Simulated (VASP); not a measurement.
Input of a VASP 6.6.1 run:

The input INCAR:

```
  ALGO = Normal
  EDIFF = 1E-6
  ENCUT = 500
  GGA = PE
  GGA_COMPAT = F
  ISIF = 2
  ISMEAR = 0
  LASPH = T
  LCHARG = T
  LELF = T
  LREAL = F
  LVHAR = T
  LWAVE = F
  NBANDS = 38
  NELM = 120
  PREC = Accurate
  SIGMA = 0.2
```

File KPOINTS:

```
k-points
0
Gamma
  4 4 5
```

POSCAR

```
B5Ru3
1.0
    3.0588878649     -3.3421146089      0.0000000000
    3.0588878649      3.3421146089      0.0000000000
    0.0000000000      0.0000000000      3.5758084106
B Ru
5 3
Direct
    0.5000000000      0.5000000000      0.0000000000
    0.0000000000      0.5000000000      0.0000000000
    0.5000000000      0.0000000000      0.0000000000
    0.2157457684      0.2157457684      0.5000000000
    0.7842542316      0.7842542316      0.5000000000
    0.0000000000      0.0000000000      0.0000000000
    0.6960401599      0.3039598401      0.5000000000
    0.3039598401      0.6960401599      0.5000000000
```

Potentials or basis: VASP PAW PBE potentials, release 64 (B, Ru_pv).

The run is started by

```console
$ cat potpaw_PBE.64/B/POTCAR potpaw_PBE.64/Ru_pv/POTCAR > POTCAR
$ mpirun -np 1 vasp_std > vasp.out
```

Estimate the largest force.

0.017 eV/Å.

What does it give for the band gap on the k mesh?

Zero (an odd number of electrons rules out a gap without spin polarisation).

Estimate the pressure.

0.3 GPa.

Stress tensor (GPa, compression positive):
```
0.13 0.00 0.00
0.00 0.04 0.00
0.00 0.00 0.61
```

Caveat: an odd number of electrons without spin polarisation forces a metal; a magnetic or distorted state may lie lower.

Time and hardware: the PBE single point behind this (8 atoms in its input) took 55 s of wall time on one MPI rank of Intel Xeon 8481C. The host was shared, so the time is rough.
